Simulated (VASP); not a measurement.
Here is a VASP 6.6.1 calculation.

Contents of INCAR:

```
SYSTEM = Ru
  ALGO = Normal
  EDIFF = 1E-8
  ENCUT = 520
  GGA = PE
  ISIF = 2
  ISMEAR = -1
  LASPH = .True.
  LCHARG = .False.
  LEFG = .True.
  LREAL = .False.
  LWAVE = .False.
  NBANDS = 21
  NELM = 60
  PREC = Accurate
  SIGMA = 0.03
```

Contents of KPOINTS:

```
k-points
0
Gamma
  10 10 10
  0 0 0
```

POSCAR

```
Ru
1.0
    0.0000000000      2.7450456750      2.7450456750
    2.7450456750      0.0000000000      2.7450456750
    2.7450456750      2.7450456750      0.0000000000
Ru
2
Direct
    0.0000000000      0.0000000000      0.0000000000
    0.2500000000      0.2500000000      0.2500000000
```

Potentials or basis: VASP PAW PBE potentials, release 64 (Ru_pv).

Run with:

```bash
$ cat potpaw_PBE.64/Ru_pv/POTCAR > POTCAR
$ mpirun -np 1 vasp_std > vasp.out
```

Task: Estimate the band gap on the k mesh.

Result: Zero (band 14 reaches 7.24 eV, above the bottom of band 15 at 6.30 eV).

Task: What does it give for the pressure?

Result: -2.9 GPa.

Caveat: without QUAD_EFG the Cq values of the log hold for a quadrupole moment of 1 mb, not for the nuclei.

The VASP run behind this (2 atoms in its input) needed 76 s (wall time) on one MPI rank of Intel Xeon 8259CL. The host was shared, so the time is rough.
